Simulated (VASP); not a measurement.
Runs of VASP 6.6.1 on LiLaO2. It takes space group P4/mmm (No. 123, tetragonal). The conventional cell has a = 3.557 Å, b = 3.557 Å, c = 4.592 Å, α = 90.00°, β = 90.00°, γ = 90.00°. Li (site symmetry 4/mmm) has 6 O at 2.30 to 2.52 Å within 3.0 Å. O (site symmetry 4/mmm) has 2 Li at 2.30 Å and 4 La at 2.52 Å within 3.0 Å. O (site symmetry 4/mmm) has 2 La at 2.30 Å and 4 Li at 2.52 Å within 3.0 Å. La (site symmetry 4/mmm) has 6 O at 2.30 to 2.52 Å within 3.0 Å. 

| level | k mesh | cutoff (eV) | gap on the mesh (eV) | pressure (GPa) |
| --- | --- | --- | --- | --- |
| PBE | 4 × 4 × 4 | 750 | 1.41 | 0.9 |
| PBEsol | 2 × 2 × 2 | 750 | 1.11 | (b) |
| r2SCAN | 2 × 2 × 2 | 830 | 1.65 | (a) |
| r2SCAN | 4 × 4 × 4 | 830 | 1.78 | (c) |

Alike in all rows: task single point; potentials or basis VASP PAW PBE potentials, release 64 (Li_sv, O, La); no spin polarisation; cell as given; smearing gaussian 0.01 eV.

Q: Estimate the missing entries.

A: (a) 0.2; (b) -1.9; (c) -0.5.

Caveats: all runs use coarse meshes; spin-orbit coupling is left out, which moves the levels of the heavy elements; the PAW data sets were made with another functional, which shifts forces and pressure a little (at least some runs).

A k mesh can miss the band edges, and the runs leave out spin-orbit coupling on La.

Wall times with 4 atoms in the input: PBEsol single point, 20 s; PBE single point, 54 s; r2SCAN single point (2 runs), 48 s to 5.1 min each. They ran on one MPI rank of Intel Xeon 8481C. Launch command: `mpirun -np 1 vasp_std > vasp.out`. The times give a sense of scale, and aren't a controlled comparison. The hosts were shared with other jobs.
